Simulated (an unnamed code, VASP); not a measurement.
# MnHg in VASP and in the unnamed code

```
Mn Hg
1.0
     3.32269    0.00000    0.00000
     0.00000    3.32269    0.00000
     0.00000    0.00000    3.32269
Mn Hg
1 1
Direct
  0.50000 0.50000 0.50000
  0.00000 0.00000 0.00000
```

Alike in both runs: functional PBE; k mesh 10 × 10 × 10; occupations fermi-dirac, width 0.05 eV; collinear spin.

The unnamed code relaxed the structure, and its values are those at the end. VASP's run is a single point on that final structure, the one shown.

|  | VASP | unnamed code |
| --- | --- | --- |
| version | VASP 6.6.1 | unnamed code |
| potentials or method | VASP PAW PBE potentials, release 64 (Mn_pv, Hg) | PAW with the unnamed code's default frozen-core files, scalar-relativistic |
| plane-wave cutoff (eV) | 520 | 420 |
| valence electrons in the cell | 25 | 35 |

```csv
,VASP,unnamed code,unnamed code less VASP
pressure (GPa),0.4,0.0,-0.45
net moment per atom (μB),1.96,1.96,-0.002
size of the moment on the site where the two differ most (μB),3.84,3.89,+0.056
```

Site moments also hang on the region over which each program counts them. The functional is the same, so the differences come from potentials, cutoffs and numerics. VASP's potentials hold 25 valence electrons a cell and the unnamed code's 35, so a difference there can come from the potentials and not from the codes.

Spin-orbit coupling is off throughout.

Run times:

|  | VASP | unnamed code |
| --- | --- | --- |
| wall time | not given | 26 s |
| run on | 1 core | 1 thread |
| processor | Intel Xeon 6975P-C (Granite Rapids) | Arm Neoverse V1 |
| launch command | `mpirun -np 1 vasp_std > vasp.out` | `dft run input.yaml --threads 1 --pin off --max-ram 3072MiB --backend cpu --events-out ev --progress --plain --runs-dir out` |

Each time is that of a single run on a shared host, so it is rough. The unnamed code's time covers its whole relaxation, of 4 steps. The unnamed code was a development build. These times show the scale of the cost.
